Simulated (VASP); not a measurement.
A run of VASP 6.6.1 is set up as follows.

Contents of INCAR:

```
SYSTEM = Sb
ALGO     = Normal         ! electronic algorithm
EDIFF    = 1E-6           ! SCF threshold, eV
ENCUT    = 500            ! plane-wave cutoff, eV
GGA      = PE             ! functional
GGA_COMPAT= .FALSE.      
ISIF     = 2              ! what is computed and relaxed
ISMEAR   = 0              ! smearing method
LASPH    = .TRUE.         ! aspherical terms in the spheres
LCHARG   = .TRUE.         ! write CHGCAR
LELF     = .TRUE.         ! ELF
LREAL    = .FALSE.        ! projectors in reciprocal space
LVHAR    = .TRUE.       
LWAVE    = .FALSE.        ! write WAVECAR
NBANDS   = 8              ! bands
NELM     = 120            ! most SCF steps
PREC     = Accurate       ! precision mode
SIGMA    = 0.05           ! smearing width, eV
```

Contents of KPOINTS:

```
k-points
0
G
  16 16 16
  0 0 0
```

POSCAR

```
Sb
1.0
    0.0000000000      2.3959250772      2.3959250772
    2.3959250772      0.0000000000      2.3959250772
    2.3959250772      2.3959250772      0.0000000000
Sb
1
Direct
    0.0000000000      0.0000000000      0.0000000000
```

Potentials or basis: VASP PAW PBE potentials, release 64 (Sb).

Launch:

```bash
$ cat potpaw_PBE.64/Sb/POTCAR > POTCAR
$ mpirun -np 1 vasp_std > vasp.out
```

Problem. Predict the pressure.

Solution. -0.2 GPa.

Problem. Predict the band gap on the k mesh.

Solution. Zero (an odd number of electrons rules out a gap without spin polarisation).

Caveat: spin-orbit coupling is left out, which moves the levels of the heavy elements; an odd number of electrons without spin polarisation forces a metal; a magnetic or distorted state may lie lower.

Run time: the PBE single point behind this took 19 s of wall time on one MPI rank of Intel Xeon (Emerald Rapids). The host was shared with other jobs.
